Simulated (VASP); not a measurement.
Here is a VASP 6.6.1 calculation.

Contents of INCAR:

```
PREC = Accurate
ENCUT = 500
EDIFF = 1E-6
ISMEAR = 0
SIGMA = 0.2
LREAL = F
LASPH = T
NELM = 120
ALGO = Normal
ISIF = 2
LWAVE = F
LCHARG = F
GGA = PE
NBANDS = 42
GGA_COMPAT = F
```

KPOINTS

```
Automatic mesh
0
Gamma
  3 3 4
```

POSCAR

```
Zr5Cl
1.0
    6.0078259394      0.0000000000      0.0000000000
   -3.0039129697      5.2029298850      0.0000000000
    0.0000000000      0.0000000000      4.9959323715
Zr Cl
5 1
Direct
    0.5000000000      0.5000000000      0.5000000000
    0.0000000000      0.5000000000      0.5000000000
    0.5000000000      0.0000000000      0.5000000000
    0.6666666667      0.3333333333      0.0000000000
    0.3333333333      0.6666666667      0.0000000000
    0.0000000000      0.0000000000      0.0000000000
```

Potentials or basis: VASP PAW PBE potentials, release 64 (Zr_sv, Cl).

Run with:

```bash
$ cat potpaw_PBE.64/Zr_sv/POTCAR potpaw_PBE.64/Cl/POTCAR > POTCAR
$ mpirun -np 1 vasp_std > vasp.out
```

Estimate the pressure.

0.4 GPa.

Estimate the band gap on the k mesh.

zero (an odd number of electrons rules out a gap without spin polarisation).

Stress tensor (GPa, compression positive):
```
0.39 0.00 0.00
0.00 0.39 0.00
0.00 0.00 0.53
```

Caveat: the k points lie up to 0.40 Å⁻¹ apart, too coarse for converged energies and pressures of a metal.

Cost: the PBE single point behind this (6 atoms in its input) took 78 s of wall time on one MPI rank of AMD EPYC (Zen 3). The host was shared with other jobs, which can slow a run.
